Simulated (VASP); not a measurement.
# FeC3 (Pm-3m) in VASP: single point with PBE

Aim: the single point of FeC3 with PBE.

Program: VASP 6.6.1. These are calculated values, not measurements. Logs are shortened: lines on timing, memory, paths and dates and some standing lists are left out, and cuts for length are marked.

## 1. The cell of the first run

Symmetry: Pm-3m, No. 221, cubic system. The conventional cell has a = 3.080 Å, b = 3.080 Å, c = 3.080 Å, α = 90.00°, β = 90.00°, γ = 90.00°. Fe (site symmetry m-3m) has 12 C at 2.18 Å within 2.9 Å. C (site symmetry 4/mmm) has 4 Fe at 2.18 Å and 8 C at 2.18 Å within 2.9 Å.

## 2. Single point, PBE

INCAR reads:

```
PREC = Accurate
ENCUT = 700
EDIFF = 1E-6
ISMEAR = 0
SIGMA = 0.1
LREAL = False
LASPH = True
NELM = 120
ALGO = Normal
ISIF = 2
LWAVE = False
LCHARG = False
GGA = PE
NBANDS = 22
GGA_COMPAT = False
```

KPOINTS reads:

```
Automatic mesh
0
Gamma
  16 16 16
```

POSCAR reads:

```
FeC3
1.0
    3.0803763141      0.0000000000      0.0000000000
    0.0000000000      3.0803763141      0.0000000000
    0.0000000000      0.0000000000      3.0803763141
Fe C
1 3
Direct
    0.0000000000      0.0000000000      0.0000000000
    0.0000000000      0.5000000000      0.5000000000
    0.5000000000      0.0000000000      0.5000000000
    0.5000000000      0.5000000000      0.0000000000
```

Potentials or basis: VASP PAW PBE potentials, release 64 (Fe_sv, C).

Run with:

```
> cat potpaw_PBE.64/Fe_sv/POTCAR potpaw_PBE.64/C/POTCAR > POTCAR
> mpirun -np 1 vasp_std > vasp.out
```

OUTCAR:

```text
PREC = Accurate
   ENCUT = 700
   EDIFF = 1E-6
   ISMEAR = 0
   LREAL = False
   LASPH = True
   NELM = 120
   ISIF = 2
   GGA = PE

 ion  position               nearest neighbor table
   1  0.000  0.000  0.000-   2 2.18   3 2.18   4 2.18   2 2.18   3 2.18   2 2.18   4 2.18   2 2.18
                             3 2.18   4 2.18   3 2.18   4 2.18
   2  0.000  0.500  0.500-   1 2.18   1 2.18   1 2.18   1 2.18
   3  0.500  0.000  0.500-   1 2.18   1 2.18   1 2.18   1 2.18
   4  0.500  0.500  0.000-   1 2.18   1 2.18   1 2.18   1 2.18

  LATTYP: Found a simple cubic cell.
 ALAT       =     3.0803763141

  Lattice vectors:

 A1 = (   3.0803763141,   0.0000000000,   0.0000000000)
 A2 = (   0.0000000000,   3.0803763141,   0.0000000000)
 A3 = (   0.0000000000,   0.0000000000,   3.0803763141)

Analysis of symmetry for initial positions (statically):
=====================================================================
 Subroutine PRICEL returns:
 Original cell was already a primitive cell.

 Routine SETGRP: Setting up the symmetry group for a
 simple cubic supercell.

 Subroutine GETGRP returns: Found 48 space group operations
 (whereof 48 operations were pure point group operations)
 out of a pool of 48 trial point group operations.

The static configuration has the point symmetry O_h .

Analysis of symmetry for dynamics (positions and initial velocities):
=====================================================================
 Subroutine PRICEL returns:
 Original cell was already a primitive cell.

 Routine SETGRP: Setting up the symmetry group for a
 simple cubic supercell.

 Subroutine GETGRP returns: Found 48 space group operations
 (whereof 48 operations were pure point group operations)
 out of a pool of 48 trial point group operations.

The dynamic configuration has the point symmetry O_h .

 Subroutine INISYM returns: Found 48 space group operations
 (whereof 48 operations are pure point group operations),
 and found     1 'primitive' translations

----------------------------------------------------------------------------------------

                                     Primitive cell

  volume of cell :      29.2288

  direct lattice vectors                    reciprocal lattice vectors
     3.080376314  0.000000000  0.000000000     0.324635661  0.000000000  0.000000000
     0.000000000  3.080376314  0.000000000     0.000000000  0.324635661  0.000000000
     0.000000000  0.000000000  3.080376314     0.000000000  0.000000000  0.324635661

  length of vectors
     3.080376314  3.080376314  3.080376314     0.324635661  0.324635661  0.324635661

  position of ions in fractional coordinates (direct lattice)
     0.000000000  0.000000000  0.000000000
     0.000000000  0.500000000  0.500000000
     0.500000000  0.000000000  0.500000000
     0.500000000  0.500000000  0.000000000

  ion indices of the primitive-cell ions
   primitive index   ion index
                 1           1
                 2           2
                 3           3
                 4           4

----------------------------------------------------------------------------------------

 KPOINTS: Automatic mesh

Automatic generation of k-mesh.
 Grid dimensions read from file:
 generate k-points for:   16   16   16

 Generating k-lattice:

  Cartesian coordinates                     Fractional coordinates (reciprocal lattice)
     0.020289729  0.000000000  0.000000000     0.062500000  0.000000000  0.000000000
     0.000000000  0.020289729  0.000000000     0.000000000  0.062500000  0.000000000
     0.000000000  0.000000000  0.020289729     0.000000000  0.000000000  0.062500000

  Length of vectors
     0.020289729  0.020289729  0.020289729

  Shift w.r.t. Gamma in fractional coordinates (k-lattice)
     0.000000000  0.000000000  0.000000000

 Subroutine IBZKPT returns following result:
 ===========================================

 Found    165 irreducible k-points:

 Following reciprocal coordinates:
            Coordinates               Weight
  0.000000  0.000000  0.000000      1.000000
  0.062500  0.000000  0.000000      6.000000
  0.125000  0.000000  0.000000      6.000000
  0.187500  0.000000  0.000000      6.000000
  0.250000  0.000000  0.000000      6.000000
  0.312500  0.000000  0.000000      6.000000
[... 16 lines left out ...]
  0.437500  0.125000  0.000000     24.000000
  0.500000  0.125000  0.000000     12.000000
 [... further k-points ...]
   k-points           NKPTS =    165   k-points in BZ     NKDIM =    165   number of bands    NBANDS=     22
   number of dos      NEDOS =    301   number of ions     NIONS =      4
   total plane-waves  NPLWV =  21952
   dimension x,y,z NGX =    28 NGY =   28 NGZ =   28
   dimension x,y,z NGXF=    56 NGYF=   56 NGZF=   56
   ions per type =               1   3
   NGX,Y,Z   is equivalent  to a cutoff of  15.11, 15.11, 15.11 a.u.
   NGXF,Y,Z  is equivalent  to a cutoff of  30.22, 30.22, 30.22 a.u.
 SYSTEM =  unknown system
   PREC   = accura    normal or accurate (medium, high low for compatibility)
   ISTART =      0    job   : 0-new  1-cont  2-samecut
   ICHARG =      2    charge: 1-file 2-atom 10-const
   ISPIN  =      1    spin polarized calculation?
   LNONCOLLINEAR =      F non collinear calculations
   LSORBIT =      F    spin-orbit coupling
   LASPH  =      T    aspherical Exc in radial PAW
   ENCUT  =  700.0 eV  51.45 Ry    7.17 a.u.   6.65  6.65  6.65*2*pi/ulx,y,z
   NELM   =    120;   NELMIN=  2; NELMDL= -5     # of ELM steps
   EDIFF  = 0.1E-05   stopping-criterion for ELM
   LREAL  =      F    real-space projection
   EDIFFG = 0.1E-04   stopping-criterion for IOM
   NSW    =      0    number of steps for IOM
   IBRION =     -1    ionic relax: 0-MD 1-quasi-New 2-CG
   NFREE  =      0    steps in history (QN), initial steepest desc. (CG)
   ISIF   =      2    stress and relaxation
   ISYM   =      2    0-nonsym 1-usesym 2-fastsym
   POTIM  = 0.5000    time-step for ionic-motion
   TEBEG  =    0.0;   TEEND  =   0.0 temperature during run
   PSTRESS=    0.0 pullay stress
   NELECT =      28.0000    total number of electrons
   NUPDOWN=      -1.0000    fix difference up-down
   EMIN   =  10.00;   EMAX   =-10.00  energy-range for DOS
   EFERMI =   0.00;   METHOD = LEGACY
   ISMEAR =     0;   SIGMA  =   0.10  broadening in eV -4-tet -1-fermi 0-gaus
   EFERMI_NEDOS =   21; number of points for ismear=-14 and -15
   IALGO  =     38    algorithm
   IMIX   =      4    mixing-type and parameters
     AMIX     =   0.40;   BMIX     =  1.00
     AMIX_MAG =   1.60;   BMIX_MAG =  1.00
  volume/ion in A,a.u.               =       7.31        49.31
  Fermi-wavevector in a.u.,A,eV,Ry     =   1.613827  3.049691 35.435539  2.604439
  Thomas-Fermi vector in A             =   2.708834
   LORBIT       =      0    0 simple, 1 ext, 2 COOP (PROOUT), +10 PAW based schemes
   GGA     = PE    functional components
   LHFCALC =     F    Hartree Fock is set to
   AEXX    =    0.0000 exact exchange contribution
   IVDW    =     0    specifies the selected vdW correction
   LEPSILON=     F    determine dielectric tensor
   LRPA    =     F    only Hartree local field effects (RPA)
 non-spin polarized calculation
 Gauss-broadening in eV      SIGMA  =   0.10
  energy-cutoff  :      700.00
  volume of cell :       29.23
 maximum number of plane-waves:      1247
 NGX is ok and might be reduce to    28
   NGX = 13   NGY = 13   NGZ = 13

 number of electron      28.0000023 magnetization

 Free energy of the ion-electron system (eV)
  ---------------------------------------------------
  ext. energy  EPLUGINS =         0.00000000
  ---------------------------------------------------
  free energy    TOTEN  =       -24.69818208 eV

  energy without entropy =      -24.68633013  energy(sigma->0) =      -24.69225610

 E-fermi :  11.2980     XC(G=0): -13.6997

 val. band max:       11.2906709587   @ k =   0.4375   0.3125   0.3125
 cond. band min:      11.3021247767   @ k =   0.2500   0.1875   0.1875
 fundamental gap:      0.0114538180
 Fermi energy:        11.2979847128

 k-point     1 :       0.0000    0.0000    0.0000
  band No.  band energies     occupation
      1     -76.1434      2.00000
      2     -42.2386      2.00000
      3     -42.2386      2.00000
      4     -42.2386      2.00000
      5      -6.9112      2.00000
      6       3.7116      2.00000
[... 14 lines left out ...]
     21      16.4755      0.00000
     22      16.8357      0.00000

 k-point     2 :       0.0625    0.0000    0.0000
  band No.  band energies     occupation
      1     -76.1434      2.00000
      2     -42.2397      2.00000
      3     -42.2384      2.00000
      4     -42.2384      2.00000
      5      -6.8587      2.00000
      6       3.2057      2.00000
[... 14 lines left out ...]
     21      16.3895      0.00000
     22      17.0271      0.00000

 k-point     3 :       0.1250    0.0000    0.0000
  band No.  band energies     occupation
      1     -76.1432      2.00000
      2     -42.2434      2.00000
      3     -42.2381      2.00000
      4     -42.2381      2.00000
      5      -6.7018      2.00000
      6       2.2781      2.00000
[... 14 lines left out ...]
     21      16.1745      0.00000
     22      17.5505      0.00000

 k-point     4 :       0.1875    0.0000    0.0000
  band No.  band energies     occupation
      1     -76.1429      2.00000
      2     -42.2487      2.00000
      3     -42.2375      2.00000
      4     -42.2375      2.00000
      5      -6.4427      2.00000
      6       1.2652      2.00000
[... 14 lines left out ...]
     21      15.9515      0.00000
     22      18.3765      0.00000

 k-point     5 :       0.2500    0.0000    0.0000
  band No.  band energies     occupation
      1     -76.1425      2.00000
      2     -42.2548      2.00000
      3     -42.2369      2.00000
      4     -42.2369      2.00000
      5      -6.0854      2.00000
      6       0.2463      2.00000
[... 417 lines left out ...]
 k-point    22 :       0.3750    0.1250    0.0000
  band No.  band energies     occupation
      1     -76.1416      2.00000
      2     -42.2656      2.00000
      3     -42.2405      2.00000
      4     -42.2353      2.00000
      5      -4.9252      2.00000
      6      -1.4761      2.00000
[... 14 lines left out ...]
     21      15.9690      0.00000
     22      22.4626      0.00000

 k-point    23 :       0.4375    0.1250    0.0000
  band No.  band energies     occupation
      1     -76.1414      2.00000
      2     -42.2690      2.00000
      3     -42.2400      2.00000
      4     -42.2349      2.00000
      5      -4.3928      2.00000
      6      -2.2456      2.00000
[... 14 lines left out ...]
     21      16.0050      0.00000
     22      23.6115      0.00000

 k-point    24 :       0.5000    0.1250    0.0000
  band No.  band energies     occupation
      1     -76.1413      2.00000
      2     -42.2703      2.00000
      3     -42.2399      2.00000
      4     -42.2347      2.00000
      5      -4.0921      2.00000
      6      -2.6261      2.00000
[... 14 lines left out ...]
     21      16.0380      0.00000
     22      24.2424      0.00000

 [... further k-points ...]
[... 5 lines left out ...]
  --------------------------------------------------------------------------------------
  -------------------------------------------------------------------------------------
  Total       -0.1239390     -0.1239390     -0.1239390      0.0000000      0.0000000     -0.0000000
  in kB       -6.7937134     -6.7937134     -6.7937134      0.0000000      0.0000000     -0.0000000
  external PRESSURE =      -6.7937134 kB  Pullay stress =       0.0000000 kB

 VOLUME and BASIS-vectors are now :
 -----------------------------------------------------------------------------
  energy-cutoff  :      700.00
  volume of cell :       29.23
      direct lattice vectors                 reciprocal lattice vectors
     3.080376314  0.000000000  0.000000000     0.324635661  0.000000000  0.000000000
     0.000000000  3.080376314  0.000000000     0.000000000  0.324635661  0.000000000
     0.000000000  0.000000000  3.080376314     0.000000000  0.000000000  0.324635661

 POSITION                                       TOTAL-FORCE (eV/Angst)
 -----------------------------------------------------------------------------------
      0.00000      0.00000      0.00000         0.000000      0.000000      0.000000
      0.00000      1.54019      1.54019         0.000000      0.000000      0.000000
      1.54019      0.00000      1.54019         0.000000      0.000000      0.000000
      1.54019      1.54019      0.00000         0.000000      0.000000      0.000000
 -----------------------------------------------------------------------------------
    total drift:                               -0.000000     -0.000000     -0.000000

  FREE ENERGIE OF THE ION-ELECTRON SYSTEM (eV)
  ---------------------------------------------------
  free  energy   TOTEN  =       -24.6981820789 eV

  energy  without entropy=      -24.6863301265  energy(sigma->0) =      -24.69225610
```

It took 3.4 min on 1 thread of AMD EPYC 7R32 (Zen 2), shared host; peak memory 0.24 GiB.

What came out:

```
Free energy            : -24.6982 eV
Pressure               : -0.7 GPa
Band gap on the k mesh : zero (bands 14 and 15 overlap by 1.01 eV)
```

Caveat: the run has no spin polarisation.
